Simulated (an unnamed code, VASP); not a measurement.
One calculation of Al2SbP, two programs

Contents of POSCAR:

```
Al2SbP
1.0
    4.1137897790      0.0000000000      0.0000000000
    0.0000000000      4.1137897790      0.0000000000
    0.0000000000      0.0000000000      5.8326218019
P Al Sb
1 2 1
Direct
    0.0000000000      0.0000000000      0.0000000000
    0.0000000000      0.5000000000      0.7775894587
    0.5000000000      0.0000000000      0.2224105413
    0.5000000000      0.5000000000      0.5000000000
```

The input INCAR.step1:

```
SYSTEM = Al2SbP
PREC = Accurate ; ENCUT = 520
ISMEAR = 0 ; SIGMA = 0.01
LREAL = .FALSE. ; LASPH = .TRUE.
NELM = 100 ; NBANDS = 16
GGA = PE ; ALGO = Normal
EDIFF = 1E-4 ; LWAVE = .TRUE.
LCHARG = .FALSE.
```

The input INCAR.step2:

```
SYSTEM = Al2SbP
PREC = Accurate ; ENCUT = 520
EDIFF = 1E-6 ; ISMEAR = 0
SIGMA = 0.01 ; LREAL = .FALSE.
LASPH = .TRUE. ; NELM = 100
ALGO = Normal ; ISIF = 2
LWAVE = .FALSE. ; LCHARG = .TRUE.
METAGGA = R2SCAN ; LMIXTAU = .TRUE.
LELF = .TRUE. ; LVHAR = .TRUE.
NBANDS = 16 ; ISTART = 1
```

File KPOINTS:

```
Automatic mesh
0
G
  6 6 4
  0 0 0
```

Input for the unnamed code:

```yaml
crystal:
  lattice:
    - [4.113789779, 0.0, 0.0]
    - [0.0, 4.113789779, 0.0]
    - [0.0, 0.0, 5.8326218019]
  atoms:
    - { symbol: P, position: [0.0, 0.0, 0.0] }
    - { symbol: Al, position: [0.0, 0.5, 0.7775894587] }
    - { symbol: Sb, position: [0.5, 0.5, 0.5] }
    - { symbol: Al, position: [0.5, 0.0, 0.2224105413] }
kpoints:
  mp_grid: { grid: [6, 6, 4] }
  band_path:
    path:
      - [0.0, 0.0, 0.0]
      - [0.0, 0.5, 0.0]
      - [0.5, 0.5, 0.0]
      - [0.0, 0.0, 0.5]
      - [0.0, 0.5, 0.5]
      - [0.5, 0.5, 0.5]
    npoints: 1
hamiltonian:
  xc: r2scan
scf:
  occupations: { method: fixed }
  n_extra_bands: 5
output:
  forces: true
  stress: true
  eigenvalues: true
```

Alike in both runs: task single point; functional r2SCAN; k mesh 6 × 6 × 4; no spin polarisation.

|  | VASP | unnamed code |
| --- | --- | --- |
| version | VASP 6.6.1 | unnamed code |
| potentials or method | VASP PAW PBE potentials, release 64 (P, Al, Sb) | plane waves, PAW |
| plane-wave cutoff (eV) | 520 | 500 |
| occupations | gaussian, width 0.01 eV | fixed |
| valence electrons in the cell | 16 | 26 |

```tsv
	VASP	unnamed code	unnamed code less VASP
gap on the k mesh at the Fermi level (eV)	0.96	0.97	+0.009
pressure (GPa)	0.0	0.0	-0.02
rms of the force components (eV/Å)	0.021	0.000	-0.0207
```

VASP's potentials were made for PBE, not for r2SCAN. VASP's potentials hold 16 valence electrons a cell and the unnamed code's 26, so a difference there can come from the potentials and not from the codes.

Spin-orbit coupling is off throughout.

Run times:

- unnamed code: 7.6 s of wall time on 2 threads of an Arm Neoverse V2, started by `dft run input.yaml --threads 2 --pin off --max-ram 2764MiB --backend cpu --events-out ev --progress --plain --runs-dir out`.

Each run was timed once on a host shared with other jobs, which can slow it. A time includes anything else that the run computed. The unnamed code was a development build. These times show the scale of the cost.
